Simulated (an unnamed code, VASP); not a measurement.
**Ti2W in VASP and in the unnamed code**

```xyz
6
Lattice="2.8383 0.0000 0.0000 -1.4191 2.4580 0.0000 0.0000 0.0000 14.4301" Properties=species:S:1:pos:R:3 pbc="T T T"
Ti    0.0000    1.6387    7.2151
Ti    1.4191    0.8193    0.0000
Ti    1.4191    0.8193    4.8364
Ti    1.4191    0.8193    9.5937
W     0.0000    1.6387   12.0158
W     0.0000    1.6387    2.4143
```

Alike in both runs: functional PBE; k mesh 18 × 18 × 4; occupations gaussian, width 0.1 eV; no spin polarisation.

The unnamed code relaxed the structure, and its values are those at the end. VASP's run is a single point on that final structure, the one shown.

|  | VASP | unnamed code |
| --- | --- | --- |
| version | VASP 6.6.1 | unnamed code |
| potentials or method | VASP PAW PBE potentials, release 64 (Ti_sv, W_sv) | scalar-relativistic, plane waves, PAW |
| plane-wave cutoff (eV) | 550 | 420 |
| valence electrons in the cell | 76 | 76 |

|  | VASP | unnamed code | unnamed code less VASP |
| --- | --- | --- | --- |
| gap on the k mesh at the Fermi level (eV) | none | none | - |
| pressure (GPa) | -0.1 | 0.0 | +0.12 |

A gap of «none» marks a metal or a gap that the smearing closes.

Neither program's run includes spin-orbit coupling.

Time and hardware:

- unnamed code: 8.5 min of wall time on 1 thread of an AMD EPYC (Zen 3), started by `dft run input.yaml --threads 1 --pin off --max-ram 2560MiB --backend cpu --events-out ev --progress --plain --runs-dir out`.

Each time is that of a single run on a shared host, so it is rough. The unnamed code's time covers its whole relaxation, of 6 steps. The unnamed code was a development build.
